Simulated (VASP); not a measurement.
# AlCo (P4mm) in VASP: notebook, part 2 of 2

VASP 6.6.1.

## 3. Single point, PBEsol (all Co atoms moved +0.225 Å, as atom 2 along Cartesian [1 0 0])

The input, INCAR:

```
ALGO = Normal
EDIFF = 1E-7
ENCUT = 520
GGA = PS
ISIF = 2
ISMEAR = 0
LASPH = True
LCHARG = False
LREAL = False
LWAVE = False
NBANDS = 13
NELM = 80
PREC = Accurate
SIGMA = 0.15
```

The input, KPOINTS:

```
k-points
0
Gamma
  16 16 16
```

The input, POSCAR:

```
AlCo
1.0
    2.8194032100      0.0000000000      0.0000000000
    0.0000000000      2.8194032100      0.0000000000
    0.0000000000      0.0000000000      2.8194032100
Al Co
1 1
Direct
    0.0000000000      0.0000000000      0.0000000000
    0.5798041228      0.5000000000      0.5000000000
```

Potentials or basis: VASP PAW PBE potentials, release 64 (Al, Co).

Run with:

```sh
$ cat potpaw_PBE.64/Al/POTCAR potpaw_PBE.64/Co/POTCAR > POTCAR
$ mpirun -np 1 vasp_std > vasp.out
```

It took 2.7 min on 1 thread of Intel Xeon 8259CL, shared host; peak memory 0.24 GiB.

Results (log left out):

```yaml
Free_energy: -12.8831 eV
Pressure: 4.9 GPa
Largest_force: 1.794 eV/Å
Band_gap_on_the_k_mesh: zero (bands 6 and 7 overlap by 2.56 eV)
```

Forces on the atoms (eV/Å):
```
Al   1.794  0.000  0.000
Co  -1.794  0.000  0.000
```

Stress tensor (GPa, compression positive):
```
2.61 0.00 0.00
0.00 6.07 0.00
0.00 0.00 6.07
```

Levels at points of the mesh, in eV from the Fermi level:
```csv
k point,band 2,band 3,band 4,band 5,band 6,band 7,band 8,band 9,band 10,band 11
"(0.00, 0.00, 0.00)",-3.19,-3.12,-0.91,-0.84,-0.84,6.17,6.18,6.18,9.00,9.06
"(0.50, 0.00, 0.00)",-6.58,-2.59,-1.74,-1.74,-0.79,0.23,8.64,10.66,10.66,12.18
"(0.00, 0.50, 0.00)",-6.75,-2.53,-1.84,-1.74,-0.74,0.16,8.59,10.85,11.08,11.64
"(0.50, 0.50, 0.00)",-3.44,-2.71,-2.45,-1.63,-1.54,-0.25,2.54,3.66,13.25,16.03
"(0.00, 0.50, 0.50)",-3.12,-2.79,-2.79,-1.42,-1.42,-0.28,2.47,3.65,13.43,14.93
"(0.50, 0.50, 0.50)",-4.03,-4.03,-0.24,-0.21,2.28,2.28,2.50,4.02,5.67,5.67
```

Caveat: the cell differs from its parent crystal (all Co atoms moved +0.225 Å, as atom 2 along Cartesian [1 0 0]); the cell stands under pressure; the PAW data sets were made with another functional, which shifts forces and pressure a little; the run has no spin polarisation.

## 4. Single point, PBEsol (all Co atoms moved -0.150 Å, as atom 2 along Cartesian [1 0 0])

The input, INCAR:

```
PREC     = Accurate       # precision mode
ENCUT    = 520            # plane-wave cutoff, eV
EDIFF    = 1E-6           # SCF threshold, eV
ISMEAR   = 0              # smearing method
SIGMA    = 0.15           # smearing width, eV
LREAL    = False          # projectors in reciprocal space
LASPH    = True           # aspherical terms in the spheres
NELM     = 60             # most SCF steps
ALGO     = Normal         # electronic algorithm
ISIF     = 2              # what is computed and relaxed
LWAVE    = False          # write WAVECAR
LCHARG   = False          # write CHGCAR
GGA      = PS             # functional
NBANDS   = 13             # bands
```

The input, KPOINTS:

```
regular mesh
0
Gamma
  16 16 16
```

POSCAR: that of step 3 with these lines changed.

```diff
@@ -9,2 +9,2 @@
     0.0000000000      0.0000000000      0.0000000000
-    0.5798041228      0.5000000000      0.5000000000
+    0.4467972515      0.5000000000      0.5000000000
```

Run with:

```sh
$ cat potpaw_PBE.64/Al/POTCAR potpaw_PBE.64/Co/POTCAR > POTCAR
$ mpirun -np 1 vasp_std > vasp.out
```

It took 2.3 min on 1 thread of Intel Xeon 8259CL, shared host; peak memory 0.24 GiB.

Results (log left out):

```
Free energy            : -12.9954 eV
Pressure               : 2.7 GPa
Largest force          : 1.200 eV/Å
Band gap on the k mesh : zero (bands 6 and 7 overlap by 2.60 eV)
```

Forces on the atoms (eV/Å):
```
Al  -1.200  0.000  0.000
Co   1.200  0.000  0.000
```

Stress tensor (GPa, compression positive):
```
1.66 0.00 0.00
0.00 3.17 0.00
0.00 0.00 3.17
```

Levels at points of the mesh, in eV from the Fermi level:
| k point | band 4 | band 5 | band 6 | band 7 | band 8 | band 9 |
| --- | --- | --- | --- | --- | --- | --- |
| (0.00, 0.00, 0.00) | -0.87 | -0.84 | -0.84 | 6.15 | 6.16 | 6.16 |
| (0.50, 0.00, 0.00) | -1.75 | -1.75 | -0.75 | 0.21 | 8.54 | 10.72 |
| (0.00, 0.50, 0.00) | -1.79 | -1.75 | -0.73 | 0.18 | 8.52 | 10.81 |
| (0.50, 0.50, 0.00) | -2.58 | -1.58 | -1.55 | -0.25 | 2.52 | 3.68 |
| (0.00, 0.50, 0.50) | -2.76 | -1.49 | -1.49 | -0.26 | 2.49 | 3.68 |
| (0.50, 0.50, 0.50) | -0.22 | -0.21 | 2.33 | 2.33 | 2.43 | 4.23 |

Caveat: the cell differs from its parent crystal (all Co atoms moved -0.150 Å, as atom 2 along Cartesian [1 0 0]); the PAW data sets were made with another functional, which shifts forces and pressure a little; the run has no spin polarisation. Spin polarisation is off, so any magnetic state and its effect on volume and gap are missing.

## 5. Single point, PBEsol (all Co atoms moved +0.263 Å, as atom 2 along Cartesian [1 0 0])

The input, INCAR:

```
  PREC = Accurate
  ENCUT = 520
  EDIFF = 1E-6
  ISMEAR = 0
  SIGMA = 0.15
  LREAL = F
  LASPH = T
  NELM = 80
  ALGO = Fast
  ISIF = 2
  LWAVE = F
  LCHARG = F
  GGA = PS
  NBANDS = 13
```

KPOINTS is that of step 4.

POSCAR: that of step 4 with these lines changed.

```diff
@@ -9,2 +9,2 @@
     0.0000000000      0.0000000000      0.0000000000
-    0.4467972515      0.5000000000      0.5000000000
+    0.5931048099      0.5000000000      0.5000000000
```

Run with:

```sh
$ cat potpaw_PBE.64/Al/POTCAR potpaw_PBE.64/Co/POTCAR > POTCAR
$ mpirun -np 1 vasp_std > vasp.out
```

Wall time 1.8 min (1 thread of Intel Xeon 8259CL, shared host); peak memory 0.25 GiB.

The run converged. Its results:

| Item | Value |
| --- | --- |
| Free energy | -12.8103 eV |
| Pressure | 6.2 GPa |
| Largest force | 2.088 eV/Å |
| Band gap on the k mesh | zero (bands 6 and 7 overlap by 2.53 eV) |

Forces in eV/Å, atoms in the order of the input:
```
Al   2.088  0.000  0.000
Co  -2.088  0.000  0.000
```

Stress tensor (GPa, compression positive):
```
3.05 0.00 0.00
0.00 7.82 0.00
0.00 0.00 7.82
```

Levels at points of the mesh, in eV from the Fermi level:
| k point | band 3 | band 4 | band 5 | band 6 | band 7 | band 8 | band 9 | band 10 |
| --- | --- | --- | --- | --- | --- | --- | --- | --- |
| (0.00, 0.00, 0.00) | -3.11 | -0.93 | -0.84 | -0.84 | 6.18 | 6.20 | 6.20 | 9.03 |
| (0.50, 0.00, 0.00) | -2.62 | -1.74 | -1.74 | -0.81 | 0.25 | 8.70 | 10.62 | 10.62 |
| (0.00, 0.50, 0.00) | -2.54 | -1.86 | -1.74 | -0.74 | 0.16 | 8.63 | 10.87 | 11.19 |
| (0.50, 0.50, 0.00) | -2.70 | -2.38 | -1.65 | -1.54 | -0.26 | 2.55 | 3.65 | 13.28 |
| (0.00, 0.50, 0.50) | -2.81 | -2.81 | -1.38 | -1.38 | -0.28 | 2.45 | 3.63 | 13.53 |
| (0.50, 0.50, 0.50) | -4.01 | -0.25 | -0.20 | 2.24 | 2.24 | 2.55 | 3.92 | 5.72 |

Caveat: the cell differs from its parent crystal (all Co atoms moved +0.263 Å, as atom 2 along Cartesian [1 0 0]); the cell stands under pressure; the PAW data sets were made with another functional, which shifts forces and pressure a little; the run has no spin polarisation. Spin polarisation is off, so any magnetic state and its effect on volume and gap are missing.

## 6. Single point, PBEsol (all Co atoms moved +0.188 Å, as atom 2 along Cartesian [1 0 0])

The input, INCAR:

```
PREC = Accurate ; ENCUT = 520
EDIFF = 1E-7 ; ISMEAR = 0
SIGMA = 0.15 ; LREAL = False
LASPH = True ; NELM = 80
ALGO = Fast ; ISIF = 2
LWAVE = False ; LCHARG = True
GGA = PS ; LELF = True
LVHAR = True ; NBANDS = 13
```

The input, KPOINTS:

```
Automatic mesh
0
Gamma
  16 16 16
```

POSCAR: that of step 5 with these lines changed.

```diff
@@ -9,2 +9,2 @@
     0.0000000000      0.0000000000      0.0000000000
-    0.5931048099      0.5000000000      0.5000000000
+    0.5665034357      0.5000000000      0.5000000000
```

Potentials or basis: VASP PAW PBE potentials, release 64 (Al, Co).

Run with:

```sh
$ cat potpaw_PBE.64/Al/POTCAR potpaw_PBE.64/Co/POTCAR > POTCAR
$ mpirun -np 1 vasp_std > vasp.out
```

Wall time 1.9 min (1 thread of Intel Xeon 8259CL, shared host); peak memory 0.25 GiB.

The run converged. Its results:

- Free energy: -12.9448 eV
- Pressure: 3.6 GPa
- Largest force: 1.498 eV/Å
- Band gap on the k mesh: zero (bands 6 and 7 overlap by 2.58 eV)

Forces on the atoms (eV/Å):
```
Al   1.498  0.000  0.000
Co  -1.498  0.000  0.000
```

Stress tensor (GPa, compression positive):
```
2.01 0.00 0.00
0.00 4.39 0.00
0.00 0.00 4.39
```

Levels at points of the mesh, in eV from the Fermi level:
```
           k point  band 4  band 5  band 6  band 7  band 8  band 9
(0.00, 0.00, 0.00)   -0.89   -0.84   -0.84    6.16    6.17    6.17
(0.50, 0.00, 0.00)   -1.75   -1.75   -0.77    0.22    8.59   10.69
(0.00, 0.50, 0.00)   -1.81   -1.75   -0.73    0.17    8.55   10.83
(0.50, 0.50, 0.00)   -2.52   -1.60   -1.54   -0.25    2.53    3.67
(0.00, 0.50, 0.50)   -2.78   -1.45   -1.45   -0.27    2.48    3.66
(0.50, 0.50, 0.50)   -0.23   -0.21    2.31    2.31    2.46    4.13
```

Caveat: the cell differs from its parent crystal (all Co atoms moved +0.188 Å, as atom 2 along Cartesian [1 0 0]); the cell stands under pressure; the PAW data sets were made with another functional, which shifts forces and pressure a little; the run has no spin polarisation. Spin polarisation is off, so any magnetic state and its effect on volume and gap are missing.

## 7. Overview

| cell | gap on the mesh (eV) | pressure (GPa) | largest force (eV/Å) |
| --- | --- | --- | --- |
| as given, atomic positions A | none | 8.1 | 2.38 |
| as given, atomic positions B | none | 4.9 | 1.79 |
| as given, atomic positions C | none | 2.7 | 1.20 |
| as given, atomic positions D | none | 6.2 | 2.09 |
| as given, atomic positions E | none | 3.6 | 1.50 |

Alike in all rows: task single point; level PBEsol; potentials or basis VASP PAW PBE potentials, release 64 (Al, Co); no spin polarisation; k mesh 16 × 16 × 16; cutoff (eV) 520; smearing gaussian 0.15 eV.

Caveats: the PAW data sets were made with another functional, which shifts forces and pressure a little; the run has no spin polarisation; the cell stands under pressure (at least some runs).

Absolute energies hang on the potentials; compare differences alone.
